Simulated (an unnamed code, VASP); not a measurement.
# Two plane-wave programs on SiGe2

The input INCAR:

```
SYSTEM = SiGe2
PREC = Accurate
ENCUT = 500
EDIFF = 1E-7
ISMEAR = 0
SIGMA = 0.1
LREAL = .FALSE.
LASPH = .TRUE.
NELM = 120
ALGO = Normal
ISIF = 3
LWAVE = .FALSE.
LCHARG = .FALSE.
GGA = PE
IBRION = 2
NSW = 100
EDIFFG = -0.01
GGA_COMPAT = .FALSE.
NELMIN = 4
```

File KPOINTS:

```
Automatic mesh
0
G
  18 18 8
  0 0 0
```

The input POSCAR:

```
SiGe2
1.0
    3.0450781608      0.0000000000      0.0000000000
   -1.5225390804      2.6371150438      0.0000000000
    0.0000000000      0.0000000000      7.1137852448
Si Ge
1 2
Direct
    0.0000000000      0.0000000000      0.5000000000
    0.6666666667      0.3333333333      0.7886094332
    0.3333333333      0.6666666667      0.2113905668
```

Input for the unnamed code:

```yaml
crystal:
  lattice:
    - [3.0450781608, 0.0, 0.0]
    - [-1.5225390804, 2.6371150438, 0.0]
    - [0.0, 0.0, 7.1137852448]
  atoms:
    - { symbol: Si, position: [0.0, 0.0, 0.5] }
    - { symbol: Ge, position: [0.6666666667, 0.3333333333, 0.7886094332] }
    - { symbol: Ge, position: [0.3333333333, 0.6666666667, 0.2113905668] }
basis:
  ecutwfc: 420
kpoints:
  mp_grid: { grid: [18, 18, 8] }
hamiltonian:
  xc: pbe
scf:
  occupations: { method: gaussian, width: 0.1 }
output:
  forces: true
  stress: true
  eigenvalues: true
relax:
  adjacent_minimum: "off"
  f_tol: 0.01
  max_steps: 80
  cell: { stress_tol: 0.05 }
```

Alike in both runs: task relaxation of cell and atoms; functional PBE; k mesh 18 × 18 × 8; occupations gaussian, width 0.1 eV; no spin polarisation.

|  | VASP | unnamed code |
| --- | --- | --- |
| version | VASP 6.6.1 | unnamed code |
| potentials or method | VASP PAW PBE potentials, release 64 (Si, Ge_d) | scalar-relativistic, plane waves, PAW |
| plane-wave cutoff (eV) | 500 | 420 |
| valence electrons in the cell | 32 | 32 |

|  | VASP | unnamed code | unnamed code less VASP |
| --- | --- | --- | --- |
| gap on the k mesh at the Fermi level, each at its own relaxed structure (eV) | none | none | - |
| relaxed volume (Å³/atom) | 19.04 | 19.04 | 0.000 |
| relaxed length of the cell vector where the two differ most in proportion (Å) | 3.045 | 3.045 | 0.0000 |

A gap of «none» marks a metal or a gap that the smearing closes.

Noted on VASP's run: the relaxation stopped at its first step, so nothing moved.

Run times:

- unnamed code: 63 s of wall time on 1 thread of an AMD EPYC 7571, started by `dft run input.yaml --threads 1 --pin off --max-ram 2560MiB --backend cpu --events-out ev --progress --plain --runs-dir out`.

Each run was timed once on a shared host, so it is rough. The unnamed code's time covers its whole relaxation, of 2 steps. The unnamed code was a development build.
